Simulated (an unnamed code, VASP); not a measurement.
## Ti4Se in VASP and in the unnamed code

The input INCAR:

```
SYSTEM = Ti4Se
PREC = Accurate
ENCUT = 600
EDIFF = 1E-6
ISMEAR = 0
SIGMA = 0.1
LREAL = .False.
LASPH = .True.
NELM = 150
ALGO = Normal
ISIF = 3
LWAVE = .False.
LCHARG = .False.
ISPIN = 2
MAGMOM = -1 -1 -1 -1 0
LORBIT = 11
LMAXMIX = 4
GGA = PE
IBRION = 2
NSW = 90
EDIFFG = -0.04
```

The input KPOINTS:

```
regular mesh
0
Gamma
  4 4 4
  0 0 0
```

The input POSCAR:

```
Ti4Se
1.0
    4.4338296600      0.0000000000      0.0000000000
    0.0000000000      4.4338296600      0.0000000000
    0.0000000000      0.0000000000      4.4338296600
Ti Se
4 1
Direct
    0.0000000000      0.0000000000      0.0000000000
    0.5000000000      0.5000000000      0.0000000000
    0.5000000000      0.0000000000      0.5000000000
    0.0000000000      0.5000000000      0.5000000000
    0.5000000000      0.5000000000      0.5000000000
```

Input for the unnamed code:

```yaml
crystal:
  lattice:
    - [4.43382966, 0.0, 0.0]
    - [0.0, 4.43382966, 0.0]
    - [0.0, 0.0, 4.43382966]
  atoms:
    - { symbol: Ti, position: [0.0, 0.0, 0.0], spin: -1.0 }
    - { symbol: Ti, position: [0.5, 0.5, 0.0], spin: -1.0 }
    - { symbol: Ti, position: [0.5, 0.0, 0.5], spin: -1.0 }
    - { symbol: Ti, position: [0.0, 0.5, 0.5], spin: -1.0 }
    - { symbol: Se, position: [0.5, 0.5, 0.5] }
basis:
  ecutwfc: 420
kpoints:
  mp_grid: { grid: [4, 4, 4] }
hamiltonian:
  xc: pbe
scf:
  occupations: { method: gaussian, width: 0.1 }
  lower_state_search: "off"
output:
  forces: true
  stress: true
  eigenvalues: true
  populations: true
magnetization:
  spin_polarized: true
relax:
  adjacent_minimum: "off"
  f_tol: 0.04
  max_steps: 70
  cell: { stress_tol: 0.4 }
```

Change from the starting cell: species swapped into the Mn4N type (Pm-3m, No. 221).

Alike in both runs: task relaxation of cell and atoms; functional PBE; k mesh 4 × 4 × 4; occupations gaussian, width 0.1 eV; collinear spin.

|  | VASP | unnamed code |
| --- | --- | --- |
| version | VASP 6.6.1 | unnamed code |
| potentials or method | VASP PAW PBE potentials, release 64 (Ti_sv, Se), cutoff 600 eV | scalar-relativistic, plane waves, PAW |
| valence electrons in the cell | 54 | 64 |

|  | VASP | unnamed code | unnamed code less VASP |
| --- | --- | --- | --- |
| gap on the k mesh at the Fermi level, each at its own relaxed structure (eV) | none | none | - |
| net moment per atom (μB) | 0.00 | 0.08 | +0.083 |
| size of the moment on the site where the two differ most (μB) | 0.00 | 0.35 | +0.349 |
| relaxed volume (Å³/atom) | 20.15 | 20.11 | -0.037 |
| relaxed cell length with the largest relative difference (Å) | 4.653 | 4.650 | -0.0029 |

Site moments also hang on the region over which each program counts them. A gap of «none» marks a metal or a gap that the smearing closes. VASP's potentials hold 54 valence electrons a cell and the unnamed code's 64, so a difference there can come from the potentials and not from the codes. The unnamed code's warnings: seeded moment not kept.

Noted on VASP's run: the volume moved by over 15 %.

Cost of the runs:

- unnamed code: 33 s of wall time on 1 thread of an Arm Neoverse V2, started by `dft run input.yaml --threads 1 --pin off --max-ram 2560MiB --backend cpu --events-out ev --progress --plain --runs-dir out`.

Each run was timed once on a shared host, so it is rough. The unnamed code's time covers its whole relaxation, of 4 steps. The unnamed code was a development build.
